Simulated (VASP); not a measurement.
# Hf (Im-3m) in VASP: single point with LDA

Aim: the single point of Hf with LDA.

Program: VASP 6.6.1. These are calculated values, not measurements. Logs are shortened: lines on timing, memory, paths and dates and some standing lists are left out, and cuts for length are marked.

## Step 1: The cell of the first run

The structure is cubic, space group Im-3m (No. 229). The conventional cell has a = 3.445 Å, b = 3.445 Å, c = 3.445 Å, α = 90.00°, β = 90.00°, γ = 90.00°. Hf (site symmetry m-3m) has 14 Hf at 2.98 to 3.44 Å within 3.9 Å.

This isn't the form of Hf at room conditions, which is hcp.

## Step 2: Single point, LDA, non-collinear spin, zero start, spin-orbit coupling

File INCAR:

```
SYSTEM = Hf
PREC = Accurate
ENCUT = 500
EDIFF = 1E-6
ISMEAR = -1
SIGMA = 0.1
LREAL = .False.
LASPH = .True.
NELM = 200
ALGO = Normal
ISIF = 2
LWAVE = .False.
LCHARG = .False.
MAGMOM = 0 0 0
LORBIT = 11
LSORBIT = .True.
GGA_COMPAT = .False.
LORBMOM = .True.
LMAXMIX = 4
GGA = CA
NBANDS = 21
```

File KPOINTS:

```
regular mesh
0
Gamma
  13 13 13
  0 0 0
```

File POSCAR:

```
Hf
1.0
   -1.7224997211      1.7224997211      1.7224997211
    1.7224997211     -1.7224997211      1.7224997211
    1.7224997211      1.7224997211     -1.7224997211
Hf
1
Direct
    0.0000000000      0.0000000000      0.0000000000
```

Potentials or basis: VASP PAW LDA potentials, release 64 (Hf_pv).

Started as:

```bash
$ cat potpaw_LDA.64/Hf_pv/POTCAR > POTCAR
$ mpirun -np 1 vasp_ncl > vasp.out
```

OUTCAR:

```text
SYSTEM = Hf
   PREC = Accurate
   ENCUT = 500
   EDIFF = 1E-6
   ISMEAR = -1
   LREAL = .False.
   LASPH = .True.
   NELM = 200
   ISIF = 2
   LORBIT = 11
   LSORBIT = .True.
   GGA = CA

 ion  position               nearest neighbor table
   1  0.000  0.000  0.000-

  LATTYP: Found a body centered cubic cell.
 ALAT       =     3.4449994422

  Lattice vectors:

 A1 = (  -1.7224997211,   1.7224997211,   1.7224997211)
 A2 = (   1.7224997211,  -1.7224997211,   1.7224997211)
 A3 = (   1.7224997211,   1.7224997211,  -1.7224997211)

Analysis of symmetry for initial positions (statically):
=====================================================================
 Subroutine PRICEL returns:
 Original cell was already a primitive cell.

 Routine SETGRP: Setting up the symmetry group for a
 body centered cubic supercell.

 Subroutine GETGRP returns: Found 48 space group operations
 (whereof 48 operations were pure point group operations)
 out of a pool of 48 trial point group operations.

The static configuration has the point symmetry O_h .

Analysis of symmetry for dynamics (positions and initial velocities):
=====================================================================
 Subroutine PRICEL returns:
 Original cell was already a primitive cell.

 Routine SETGRP: Setting up the symmetry group for a
 body centered cubic supercell.

 Subroutine GETGRP returns: Found 48 space group operations
 (whereof 48 operations were pure point group operations)
 out of a pool of 48 trial point group operations.

The dynamic configuration has the point symmetry O_h .

Analysis of structural, dynamic, and magnetic symmetry:
=====================================================================
 Subroutine PRICEL returns:
 Original cell was already a primitive cell.

 Routine SETGRP: Setting up the symmetry group for a
 body centered cubic supercell.

 Subroutine GETGRP returns: Found 48 space group operations
 (whereof 48 operations were pure point group operations)
 out of a pool of 48 trial point group operations.

The overall configuration has the point symmetry O_h .

 Subroutine INISYM returns: Found 48 space group operations
 (whereof 48 operations are pure point group operations),
 and found     1 'primitive' translations

----------------------------------------------------------------------------------------

                                     Primitive cell

  volume of cell :      20.4427

  direct lattice vectors                    reciprocal lattice vectors
    -1.722499721  1.722499721  1.722499721     0.000000000  0.290275809  0.290275809
     1.722499721 -1.722499721  1.722499721     0.290275809  0.000000000  0.290275809
     1.722499721  1.722499721 -1.722499721     0.290275809  0.290275809  0.000000000

  length of vectors
     2.983457033  2.983457033  2.983457033     0.410511986  0.410511986  0.410511986

  position of ions in fractional coordinates (direct lattice)
     0.000000000  0.000000000  0.000000000

  ion indices of the primitive-cell ions
   primitive index   ion index
                 1           1

----------------------------------------------------------------------------------------

 KPOINTS: regular mesh

Automatic generation of k-mesh.
 Grid dimensions read from file:
 generate k-points for:   13   13   13

 Generating k-lattice:

  Cartesian coordinates                     Fractional coordinates (reciprocal lattice)
     0.000000000  0.022328908  0.022328908     0.076923077  0.000000000  0.000000000
     0.022328908  0.000000000  0.022328908     0.000000000  0.076923077  0.000000000
     0.022328908  0.022328908  0.000000000     0.000000000  0.000000000  0.076923077

  Length of vectors
     0.031577845  0.031577845  0.031577845

  Shift w.r.t. Gamma in fractional coordinates (k-lattice)
     0.000000000  0.000000000  0.000000000

 Subroutine IBZKPT returns following result:
 ===========================================

[... 46 lines left out ...]
   NELM   =    200;   NELMIN=  2; NELMDL= -5     # of ELM steps
   EDIFF  = 0.1E-05   stopping-criterion for ELM
   LREAL  =      F    real-space projection
   EDIFFG = 0.1E-04   stopping-criterion for IOM
   NSW    =      0    number of steps for IOM
   IBRION =     -1    ionic relax: 0-MD 1-quasi-New 2-CG
   NFREE  =      0    steps in history (QN), initial steepest desc. (CG)
   ISIF   =      2    stress and relaxation
   ISYM   =      2    0-nonsym 1-usesym 2-fastsym
   POTIM  = 0.5000    time-step for ionic-motion
   TEBEG  =    0.0;   TEEND  =   0.0 temperature during run
   PSTRESS=    0.0 pullay stress
   NELECT =      10.0000    total number of electrons
   NUPDOWN=      -1.0000    fix difference up-down
   EMIN   =  10.00;   EMAX   =-10.00  energy-range for DOS
   EFERMI =   0.00;   METHOD = LEGACY
   ISMEAR =    -1;   SIGMA  =   0.10  broadening in eV -4-tet -1-fermi 0-gaus
   EFERMI_NEDOS =   21; number of points for ismear=-14 and -15
   IALGO  =     38    algorithm
   IMIX   =      4    mixing-type and parameters
     AMIX     =   0.40;   BMIX     =  1.00
     AMIX_MAG =   1.60;   BMIX_MAG =  1.00
  volume/ion in A,a.u.               =      20.44       137.95
  Fermi-wavevector in a.u.,A,eV,Ry     =   1.289919  2.437593 22.638601  1.663890
  Thomas-Fermi vector in A             =   2.421782
   LORBIT       =     11    0 simple, 1 ext, 2 COOP (PROOUT), +10 PAW based schemes
   GGA     = CA    functional components
   LHFCALC =     F    Hartree Fock is set to
   AEXX    =    0.0000 exact exchange contribution
   IVDW    =     0    specifies the selected vdW correction
   LEPSILON=     F    determine dielectric tensor
   LRPA    =     F    only Hartree local field effects (RPA)
  energy-cutoff  :      500.00
  volume of cell :       20.44
 maximum number of plane-waves:      1078
 NGX is ok and might be reduce to    24

 number of electron      10.0000001 magnetization       0.0000000      0.0000000      0.0000000

 number of electron      10.0000001 magnetization       0.0000000     -0.0000000     -0.0000000

 number of electron      10.0000001 magnetization      -0.0000000      0.0000000      0.0000000

 Free energy of the ion-electron system (eV)
  ---------------------------------------------------
  ext. energy  EPLUGINS =         0.00000000
  ---------------------------------------------------
  free energy    TOTEN  =       -11.29447580 eV

  energy without entropy =      -11.23811566  energy(sigma->0) =      -11.26629573

 E-fermi :   5.0813     XC(G=0): -11.8851

 val. band max:        5.0681907006   @ k =  -0.4615   0.4615   0.1538
 cond. band min:       5.0863359140   @ k =  -0.3077  -0.4615   0.0769
 fundamental gap:      0.0181452134
 Fermi energy:         5.0812924525

 k-point     1 :       0.0000    0.0000    0.0000
  band No.  band energies     occupation
      1     -29.1430      1.00000
      2     -29.1430      1.00000
      3     -21.9768      1.00000
      4     -21.9768      1.00000
      5     -21.9768      1.00000
      6     -21.9768      1.00000
[... 565 lines left out ...]
     20      17.6655      0.00000
     21      18.6861      0.00000

 [... further k-points ...]

------------------------ aborting loop because EDIFF is reached ----------------------------------------

  FORCE on cell =-STRESS in cart. coord.  units (eV):
  Direction    XX          YY          ZZ          XY          YZ          ZX
  --------------------------------------------------------------------------------------
  -------------------------------------------------------------------------------------
  Total       -0.0707623     -0.0707623     -0.0707623      0.0000000     -0.0000000     -0.0000000
  in kB       -5.5459403     -5.5459403     -5.5459403      0.0000000     -0.0000000     -0.0000000
  external PRESSURE =      -5.5459403 kB  Pullay stress =       0.0000000 kB

 VOLUME and BASIS-vectors are now :
 -----------------------------------------------------------------------------
  energy-cutoff  :      500.00
  volume of cell :       20.44
      direct lattice vectors                 reciprocal lattice vectors
    -1.722499721  1.722499721  1.722499721     0.000000000  0.290275809  0.290275809
     1.722499721 -1.722499721  1.722499721     0.290275809  0.000000000  0.290275809
     1.722499721  1.722499721 -1.722499721     0.290275809  0.290275809  0.000000000

 POSITION                                       TOTAL-FORCE (eV/Angst)
 -----------------------------------------------------------------------------------
      0.00000      0.00000      0.00000        -0.000000      0.000000     -0.000000
 -----------------------------------------------------------------------------------
    total drift:                                0.000000      0.000000      0.000000

  FREE ENERGIE OF THE ION-ELECTRON SYSTEM (eV)
  ---------------------------------------------------
  free  energy   TOTEN  =       -11.2944757972 eV

  energy  without entropy=      -11.2381156647  energy(sigma->0) =      -11.26629573

 orbital moment (x)

 # of ion     p       d       tot
 ----------------------------------------
  1         0.000  -0.000  -0.000
 ----------------------------------------
            0.000  -0.000  -0.000

 orbital moment (y)

 # of ion     p       d       tot
 ----------------------------------------
  1         0.000  -0.000  -0.000
 ----------------------------------------
            0.000  -0.000  -0.000

 orbital moment (z)

 # of ion     p       d       tot
 ----------------------------------------
  1         0.000   0.000   0.000
 ----------------------------------------
            0.000   0.000   0.000

 Spin-Orbit-Coupling matrix elements

 Ion:    1  E_soc:     -1.4251104
 l=   1
     0.0000000    -0.2291138    -0.2291138
    -0.2291138     0.0000000    -0.2291138
    -0.2291138    -0.2291138     0.0000000
 l=   2
     0.0000000    -0.0013658     0.0000000    -0.0013658    -0.0070388
    -0.0013658     0.0000000    -0.0052791    -0.0013658    -0.0017597
     0.0000000    -0.0052791     0.0000000    -0.0052791     0.0000000
    -0.0013658    -0.0013658    -0.0052791     0.0000000    -0.0017597
    -0.0070388    -0.0017597     0.0000000    -0.0017597     0.0000000
 l=   3
     0.0000000     0.0000000     0.0000000     0.0000000     0.0000000     0.0000000     0.0000000
     0.0000000     0.0000000     0.0000000     0.0000000     0.0000000     0.0000000     0.0000000
     0.0000000     0.0000000     0.0000000     0.0000000     0.0000000     0.0000000     0.0000000
     0.0000000     0.0000000     0.0000000     0.0000000     0.0000000     0.0000000     0.0000000
     0.0000000     0.0000000     0.0000000     0.0000000     0.0000000     0.0000000     0.0000000
     0.0000000     0.0000000     0.0000000     0.0000000     0.0000000     0.0000000     0.0000000
     0.0000000     0.0000000     0.0000000     0.0000000     0.0000000     0.0000000     0.0000000

 total charge

# of ion       s       p       d       tot
------------------------------------------
    1        0.405   6.428   1.765   8.597

 magnetization (x)

# of ion       s       p       d       tot
------------------------------------------
    1       -0.000   0.000   0.000   0.000

 magnetization (y)

# of ion       s       p       d       tot
------------------------------------------
    1        0.000   0.000  -0.000  -0.000

 magnetization (z)

# of ion       s       p       d       tot
------------------------------------------
    1        0.000  -0.000  -0.000  -0.000
```

Wall time 45 s (1 thread of Intel Xeon (Emerald Rapids), shared host); peak memory 0.2 GiB.

Results:

```yaml
Free_energy: -11.2945 eV
Pressure: -0.6 GPa
Net_moment: 0.00 μB per cell
Valence_electrons_inside_the_program's_atomic_spheres: Hf 8.60
```

Moments on the atoms (μB; x, y, z):
```
Hf  0.00 0.00 0.00
```
